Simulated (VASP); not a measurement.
# TaO2 (P4_2/mnm) in VASP: notebook

TaO2 is run at these levels: LDA; tasks: single point.

Program: VASP 6.6.1. These are calculated values, not measurements. Logs are shortened: lines on timing, memory, paths and dates and some standing lists are left out, and cuts for length are marked.

## 1. The cell of the first run

The structure is tetragonal, space group P4_2/mnm (No. 136). Conventional cell: a = 5.007 Å, b = 5.007 Å, c = 2.876 Å, α = 90.00°, β = 90.00°, γ = 90.00°. Ta (site symmetry mmm) has 6 O at 2.02 to 2.09 Å within 2.7 Å. Within 2.7 Å of O (site symmetry m2m) lie 3 Ta at 2.02 to 2.09 Å.

## 2. Single point, LDA

Contents of INCAR:

```
ALGO = Normal
EDIFF = 1E-6
ENCUT = 600
GGA = CA
GGA_COMPAT = F
ISIF = 2
ISMEAR = -1
LASPH = T
LCHARG = F
LREAL = F
LWAVE = F
NBANDS = 32
NELM = 120
PREC = Accurate
SIGMA = 0.05
```

Contents of KPOINTS:

```
k-points
0
Gamma
  4 4 6
```

Contents of POSCAR:

```
TaO2
1.0
    5.0071460000      0.0000000000      0.0000000000
    0.0000000000      5.0071460000      0.0000000000
    0.0000000000      0.0000000000      2.8761010000
Ta O
2 4
Direct
    0.0000000000      0.0000000000      0.5000000000
    0.5000000000      0.5000000000      0.0000000000
    0.7147240000      0.2852760000      0.5000000000
    0.2852760000      0.7147240000      0.5000000000
    0.2147240000      0.2147240000      0.0000000000
    0.7852760000      0.7852760000      0.0000000000
```

Potentials or basis: VASP PAW LDA potentials, release 64 (Ta_pv, O).

Launch:

```bash
cat potpaw_LDA.64/Ta_pv/POTCAR potpaw_LDA.64/O/POTCAR > POTCAR
mpirun -np 1 vasp_std > vasp.out
```

OUTCAR:

```text
EDIFF = 1E-6
   ENCUT = 600
   GGA = CA
   ISIF = 2
   ISMEAR = -1
   LASPH = T
   LREAL = F
   NELM = 120
   PREC = Accurate

 ion  position               nearest neighbor table
   1  0.000  0.000  0.500-   3 2.02   4 2.02   5 2.09   6 2.09   5 2.09   6 2.09
   2  0.500  0.500  0.000-   5 2.02   6 2.02   3 2.09   4 2.09   3 2.09   4 2.09
   3  0.715  0.285  0.500-   1 2.02   2 2.09   2 2.09
   4  0.285  0.715  0.500-   1 2.02   2 2.09   2 2.09
   5  0.215  0.215  0.000-   2 2.02   1 2.09   1 2.09
   6  0.785  0.785  0.000-   2 2.02   1 2.09   1 2.09

  LATTYP: Found a simple tetragonal cell.
 ALAT       =     5.0071460000
 C/A-ratio  =     0.5743992686

  Lattice vectors:

 A1 = (   5.0071460000,   0.0000000000,   0.0000000000)
 A2 = (   0.0000000000,   5.0071460000,   0.0000000000)
 A3 = (   0.0000000000,   0.0000000000,   2.8761010000)

Analysis of symmetry for initial positions (statically):
=====================================================================
 Subroutine PRICEL returns:
 Original cell was already a primitive cell.

 Routine SETGRP: Setting up the symmetry group for a
 simple tetragonal supercell.

 Subroutine GETGRP returns: Found 16 space group operations
 (whereof  8 operations were pure point group operations)
 out of a pool of 16 trial point group operations.

The static configuration has the point symmetry D_2h.
 The point group associated with its full space group is D_4h.

Analysis of symmetry for dynamics (positions and initial velocities):
=====================================================================
 Subroutine PRICEL returns:
 Original cell was already a primitive cell.

 Routine SETGRP: Setting up the symmetry group for a
 simple tetragonal supercell.

 Subroutine GETGRP returns: Found 16 space group operations
 (whereof  8 operations were pure point group operations)
 out of a pool of 16 trial point group operations.

The dynamic configuration has the point symmetry D_2h.
 The point group associated with its full space group is D_4h.

 Subroutine INISYM returns: Found 16 space group operations
 (whereof  8 operations are pure point group operations),
 and found     1 'primitive' translations

----------------------------------------------------------------------------------------

                                     Primitive cell

  volume of cell :      72.1082

  direct lattice vectors                    reciprocal lattice vectors
     5.007146000  0.000000000  0.000000000     0.199714568  0.000000000  0.000000000
     0.000000000  5.007146000  0.000000000     0.000000000  0.199714568  0.000000000
     0.000000000  0.000000000  2.876101000     0.000000000  0.000000000  0.347692936

  length of vectors
     5.007146000  5.007146000  2.876101000     0.199714568  0.199714568  0.347692936

  position of ions in fractional coordinates (direct lattice)
     0.000000000  0.000000000  0.500000000
     0.500000000  0.500000000  0.000000000
     0.714724000  0.285276000  0.500000000
     0.285276000  0.714724000  0.500000000
     0.214724000  0.214724000  0.000000000
     0.785276000  0.785276000  0.000000000

  ion indices of the primitive-cell ions
   primitive index   ion index
                 1           1
                 2           2
                 3           3
                 4           4
                 5           5
                 6           6

----------------------------------------------------------------------------------------

 KPOINTS: k-points

Automatic generation of k-mesh.
 Grid dimensions read from file:
 generate k-points for:    4    4    6

 Generating k-lattice:

  Cartesian coordinates                     Fractional coordinates (reciprocal lattice)
     0.049928642  0.000000000  0.000000000     0.250000000  0.000000000  0.000000000
     0.000000000  0.049928642  0.000000000     0.000000000  0.250000000  0.000000000
     0.000000000  0.000000000  0.057948823     0.000000000  0.000000000  0.166666667

  Length of vectors
     0.049928642  0.049928642  0.057948823

  Shift w.r.t. Gamma in fractional coordinates (k-lattice)
     0.000000000  0.000000000  0.000000000

 Subroutine IBZKPT returns following result:
 ===========================================

 Found     24 irreducible k-points:

 Following reciprocal coordinates:
            Coordinates               Weight
  0.000000  0.000000  0.000000      1.000000
  0.250000  0.000000  0.000000      4.000000
  0.500000  0.000000  0.000000      2.000000
  0.250000  0.250000  0.000000      4.000000
  0.500000  0.250000  0.000000      4.000000
  0.500000  0.500000  0.000000      1.000000
[... 16 lines left out ...]
  0.500000  0.250000  0.500000      4.000000
  0.500000  0.500000  0.500000      1.000000
   k-points           NKPTS =     24   k-points in BZ     NKDIM =     24   number of bands    NBANDS=     32
   number of dos      NEDOS =    301   number of ions     NIONS =      6
   total plane-waves  NPLWV =  38400
   dimension x,y,z NGX =    40 NGY =   40 NGZ =   24
   dimension x,y,z NGXF=    80 NGYF=   80 NGZF=   48
   ions per type =               2   4
   NGX,Y,Z   is equivalent  to a cutoff of  13.28, 13.28, 13.87 a.u.
   NGXF,Y,Z  is equivalent  to a cutoff of  26.56, 26.56, 27.75 a.u.
 SYSTEM =  unknown system
   PREC   = accura    normal or accurate (medium, high low for compatibility)
   ISTART =      0    job   : 0-new  1-cont  2-samecut
   ICHARG =      2    charge: 1-file 2-atom 10-const
   ISPIN  =      1    spin polarized calculation?
   LNONCOLLINEAR =      F non collinear calculations
   LSORBIT =      F    spin-orbit coupling
   LASPH  =      T    aspherical Exc in radial PAW
   ENCUT  =  600.0 eV  44.10 Ry    6.64 a.u.  10.00 10.00  5.74*2*pi/ulx,y,z
   NELM   =    120;   NELMIN=  2; NELMDL= -5     # of ELM steps
   EDIFF  = 0.1E-05   stopping-criterion for ELM
   LREAL  =      F    real-space projection
   EDIFFG = 0.1E-04   stopping-criterion for IOM
   NSW    =      0    number of steps for IOM
   IBRION =     -1    ionic relax: 0-MD 1-quasi-New 2-CG
   NFREE  =      0    steps in history (QN), initial steepest desc. (CG)
   ISIF   =      2    stress and relaxation
   ISYM   =      2    0-nonsym 1-usesym 2-fastsym
   POTIM  = 0.5000    time-step for ionic-motion
   TEBEG  =    0.0;   TEEND  =   0.0 temperature during run
   PSTRESS=    0.0 pullay stress
   NELECT =      46.0000    total number of electrons
   NUPDOWN=      -1.0000    fix difference up-down
   EMIN   =  10.00;   EMAX   =-10.00  energy-range for DOS
   EFERMI =   0.00;   METHOD = LEGACY
   ISMEAR =    -1;   SIGMA  =   0.05  broadening in eV -4-tet -1-fermi 0-gaus
   EFERMI_NEDOS =   21; number of points for ismear=-14 and -15
   IALGO  =     38    algorithm
   IMIX   =      4    mixing-type and parameters
     AMIX     =   0.40;   BMIX     =  1.00
     AMIX_MAG =   1.60;   BMIX_MAG =  1.00
  volume/ion in A,a.u.               =      12.02        81.10
  Fermi-wavevector in a.u.,A,eV,Ry     =   1.409286  2.663165 27.022366  1.986088
  Thomas-Fermi vector in A             =   2.531358
   LORBIT       =      0    0 simple, 1 ext, 2 COOP (PROOUT), +10 PAW based schemes
   GGA     = CA    functional components
   LHFCALC =     F    Hartree Fock is set to
   AEXX    =    0.0000 exact exchange contribution
   IVDW    =     0    specifies the selected vdW correction
   LEPSILON=     F    determine dielectric tensor
   LRPA    =     F    only Hartree local field effects (RPA)
 non-spin polarized calculation
  energy-cutoff  :      600.00
  volume of cell :       72.11
 maximum number of plane-waves:      2448
   NGX = 21   NGY = 21   NGZ = 11

 number of electron      45.9999994 magnetization

 Free energy of the ion-electron system (eV)
  ---------------------------------------------------
  ext. energy  EPLUGINS =         0.00000000
  ---------------------------------------------------
  free energy    TOTEN  =       -64.44105900 eV

  energy without entropy =      -64.40940759  energy(sigma->0) =      -64.42523330

 E-fermi :   5.0716     XC(G=0): -11.7958

 val. band max:        5.0243240847   @ k =   0.2500   0.2500   0.5000
 cond. band min:       5.1308947709   @ k =   0.5000   0.0000   0.3333
 fundamental gap:      0.1065706863
 Fermi energy:         5.0716353353

 k-point     1 :       0.0000    0.0000    0.0000
  band No.  band energies     occupation
      1     -31.1806      2.00000
      2     -31.1806      2.00000
      3     -30.8404      2.00000
      4     -30.8404      2.00000
      5     -30.4779      2.00000
      6     -30.4513      2.00000
[... 24 lines left out ...]
     31      11.1256      0.00000
     32      11.1256      0.00000

 k-point     2 :       0.2500    0.0000    0.0000
  band No.  band energies     occupation
      1     -31.1712      2.00000
      2     -31.1708      2.00000
      3     -30.8521      2.00000
      4     -30.8517      2.00000
      5     -30.4740      2.00000
      6     -30.4552      2.00000
[... 24 lines left out ...]
     31      10.7595      0.00000
     32      10.8028      0.00000

 k-point     3 :       0.5000    0.0000    0.0000
  band No.  band energies     occupation
      1     -31.1606      2.00000
      2     -31.1606      2.00000
      3     -30.8641      2.00000
      4     -30.8641      2.00000
      5     -30.4646      2.00000
      6     -30.4646      2.00000
[... 24 lines left out ...]
     31      10.3725      0.00000
     32      10.3725      0.00000

 k-point     4 :       0.2500    0.2500    0.0000
  band No.  band energies     occupation
      1     -31.1837      2.00000
      2     -31.1607      2.00000
      3     -30.8640      2.00000
      4     -30.8387      2.00000
      5     -30.4712      2.00000
      6     -30.4580      2.00000
[... 654 lines left out ...]
     31      11.3718      0.00000
     32      12.6576      0.00000

 k-point    23 :       0.5000    0.2500    0.5000
  band No.  band energies     occupation
      1     -31.3557      2.00000
      2     -31.3557      2.00000
      3     -31.0690      2.00000
      4     -31.0690      2.00000
      5     -30.6805      2.00000
      6     -30.6805      2.00000
[... 24 lines left out ...]
     31      12.4991      0.00000
     32      12.4991      0.00000

 k-point    24 :       0.5000    0.5000    0.5000
  band No.  band energies     occupation
      1     -31.3500      2.00000
      2     -31.3500      2.00000
      3     -31.0752      2.00000
      4     -31.0752      2.00000
      5     -30.6811      2.00000
      6     -30.6811      2.00000
[... 24 lines left out ...]
     31      11.5630      0.00000
     32      11.5630      0.00000

------------------------ aborting loop because EDIFF is reached ----------------------------------------

  FORCE on cell =-STRESS in cart. coord.  units (eV):
  Direction    XX          YY          ZZ          XY          YZ          ZX
  --------------------------------------------------------------------------------------
  -------------------------------------------------------------------------------------
  Total       -5.7786254     -5.7786254     -5.4202622      0.0000000      0.0000000      0.0000000
  in kB     -128.3957008   -128.3957008   -120.4332022      0.0000000      0.0000000      0.0000000
  external PRESSURE =    -125.7415346 kB  Pullay stress =       0.0000000 kB

 VOLUME and BASIS-vectors are now :
 -----------------------------------------------------------------------------
  energy-cutoff  :      600.00
  volume of cell :       72.11
      direct lattice vectors                 reciprocal lattice vectors
     5.007146000  0.000000000  0.000000000     0.199714568  0.000000000  0.000000000
     0.000000000  5.007146000  0.000000000     0.000000000  0.199714568  0.000000000
     0.000000000  0.000000000  2.876101000     0.000000000  0.000000000  0.347692936

 POSITION                                       TOTAL-FORCE (eV/Angst)
 -----------------------------------------------------------------------------------
      0.00000      0.00000      1.43805         0.000000      0.000000      0.000000
      2.50357      2.50357      0.00000         0.000000      0.000000      0.000000
      3.57873      1.42842      1.43805        -0.113680      0.113680      0.000000
      1.42842      3.57873      1.43805         0.113680     -0.113680      0.000000
      1.07515      1.07515      0.00000        -0.113680     -0.113680      0.000000
      3.93199      3.93199      0.00000         0.113680      0.113680      0.000000
 -----------------------------------------------------------------------------------
    total drift:                               -0.000000      0.000000      0.000000

  FREE ENERGIE OF THE ION-ELECTRON SYSTEM (eV)
  ---------------------------------------------------
  free  energy   TOTEN  =       -64.4410590001 eV

  energy  without entropy=      -64.4094075927  energy(sigma->0) =      -64.42523330
```

Wall time 29 s (1 thread of Intel Xeon 8481C, shared host); peak memory 0.2 GiB.

Results:

```yaml
Free_energy: -64.4411 eV
Pressure: -12.6 GPa
Largest_force: 0.161 eV/Å
Band_gap_on_the_k_mesh: zero (bands 23 and 24 overlap by 2.66 eV)
```

Forces on the atoms (eV/Å):
```
Ta   0.000  0.000  0.000
Ta   0.000  0.000  0.000
O   -0.114  0.114  0.000
O    0.114 -0.114  0.000
O   -0.114 -0.114  0.000
O    0.114  0.114  0.000
```

Stress tensor (GPa, compression positive):
```
-12.84   0.00   0.00
  0.00 -12.84   0.00
  0.00   0.00 -12.04
```

Caveat: the k points lie up to 0.36 Å⁻¹ apart, too coarse for converged energies and pressures of a metal; spin-orbit coupling is left out, which moves the levels of the heavy elements.

## 3. Single point, LDA

Contents of INCAR:

```
SYSTEM = TaO2
  ALGO = Normal
  EDIFF = 1E-6
  ENCUT = 600
  GGA_COMPAT = .FALSE.
  ISIF = 2
  ISMEAR = -1
  LASPH = .TRUE.
  LCHARG = .FALSE.
  LREAL = .FALSE.
  LWAVE = .FALSE.
  NBANDS = 32
  NELM = 120
  PREC = Accurate
  SIGMA = 0.05
```

Contents of KPOINTS:

```
k-points
0
G
  3 3 5
  0 0 0
```

POSCAR is that of step 2.

Potentials or basis: VASP PAW LDA potentials, release 64 (Ta_pv, O).

Launch:

```bash
cat potpaw_LDA.64/Ta_pv/POTCAR potpaw_LDA.64/O/POTCAR > POTCAR
mpirun -np 1 vasp_std > vasp.out
```

Run time: 25 s. Hardware: 1 thread of Intel Xeon (Emerald Rapids), shared host; peak memory 0.17 GiB.

The run converged. Its results:

- Free energy: -64.3614 eV
- Pressure: -12.6 GPa
- Largest force: 0.642 eV/Å
- Band gap on the k mesh: zero (bands 23 and 24 overlap by 2.32 eV)

Forces on the atoms (eV/Å):
```
Ta   0.000  0.000  0.000
Ta   0.000  0.000  0.000
O   -0.454  0.454  0.000
O    0.454 -0.454  0.000
O   -0.454 -0.454  0.000
O    0.454  0.454  0.000
```

Stress tensor (GPa, compression positive):
```
-13.94   0.00   0.00
  0.00 -13.94   0.00
  0.00   0.00  -9.99
```

Levels at points of the mesh, in eV from the Fermi level:
```csv
k point,band 21,band 22,band 23,band 24,band 25,band 26
"(0.00, 0.00, 0.00)",-3.64,-3.11,-1.82,-1.44,0.34,1.63
```

Caveat: the k points lie up to 0.44 Å⁻¹ apart, too coarse for converged energies and pressures of a metal; spin-orbit coupling is left out, which moves the levels of the heavy elements.

## 4. Single point, LDA

Contents of INCAR:

```
ALGO = Normal
EDIFF = 1E-6
ENCUT = 600
GGA = CA
GGA_COMPAT = F
ISIF = 2
ISMEAR = -1
LASPH = T
LCHARG = T
LELF = T
LREAL = F
LVHAR = T
LWAVE = F
NBANDS = 32
NELM = 120
PREC = Accurate
SIGMA = 0.05
```

Contents of KPOINTS:

```
k-points
0
Gamma
  6 6 10
```

POSCAR is that of step 3.

Launch:

```bash
cat potpaw_LDA.64/Ta_pv/POTCAR potpaw_LDA.64/O/POTCAR > POTCAR
mpirun -np 1 vasp_std > vasp.out
```

It took 2.1 min on 1 thread of Intel Xeon (Emerald Rapids), shared host; peak memory 0.26 GiB.

It converged, with:

```
Free energy            : -64.4944 eV
Pressure               : -13.0 GPa
Largest force          : 0.324 eV/Å
Band gap on the k mesh : zero (bands 23 and 24 overlap by 2.69 eV)
```

Forces on the atoms (eV/Å):
```
Ta   0.000  0.000  0.000
Ta   0.000  0.000  0.000
O   -0.229  0.229  0.000
O    0.229 -0.229  0.000
O   -0.229 -0.229  0.000
O    0.229  0.229  0.000
```

Stress tensor (GPa, compression positive):
```
-13.31   0.00   0.00
  0.00 -13.31   0.00
  0.00   0.00 -12.25
```

Levels at points of the mesh, in eV from the Fermi level:
| k point | band 20 | band 21 | band 22 | band 23 | band 24 | band 25 | band 26 | band 27 |
| --- | --- | --- | --- | --- | --- | --- | --- | --- |
| (0.00, 0.00, 0.00) | -3.84 | -3.57 | -3.04 | -1.76 | -1.37 | 0.37 | 1.66 | 1.66 |
| (0.50, 0.00, 0.00) | -4.29 | -3.76 | -3.76 | -0.81 | -0.81 | 2.18 | 2.18 | 2.45 |
| (0.50, 0.50, 0.00) | -4.61 | -3.91 | -3.91 | -1.60 | -1.60 | 1.72 | 1.72 | 2.58 |
| (0.00, 0.00, 0.50) | -5.29 | -4.30 | -4.30 | 1.09 | 1.09 | 1.53 | 1.53 | 4.14 |
| (0.50, 0.00, 0.50) | -4.94 | -4.12 | -4.12 | -0.57 | -0.57 | 2.11 | 2.11 | 4.15 |
| (0.50, 0.50, 0.50) | -4.49 | -3.73 | -3.73 | 0.61 | 0.61 | 1.06 | 1.06 | 4.15 |

Caveat: the cell stands under tension; spin-orbit coupling is left out, which moves the levels of the heavy elements.

## 5. Summary

```csv
k mesh,gap on the mesh (eV),pressure (GPa),largest force (eV/Å)
4 × 4 × 6,none,-12.6,0.16
3 × 3 × 5,none,-12.6,0.64
6 × 6 × 10,none,-13.0,0.32
```

Alike in all rows: task single point; level LDA; potentials or basis VASP PAW LDA potentials, release 64 (Ta_pv, O); no spin polarisation; cell as given; cutoff (eV) 600; smearing fermi-dirac 0.05 eV.

Caveats: some runs use coarse meshes; spin-orbit coupling is left out, which moves the levels of the heavy elements; the cell stands under tension (at least some runs).

Absolute energies hang on the potentials; compare differences alone.

The gap in the log of VASP goes by the Fermi energy; the results here count the filled bands.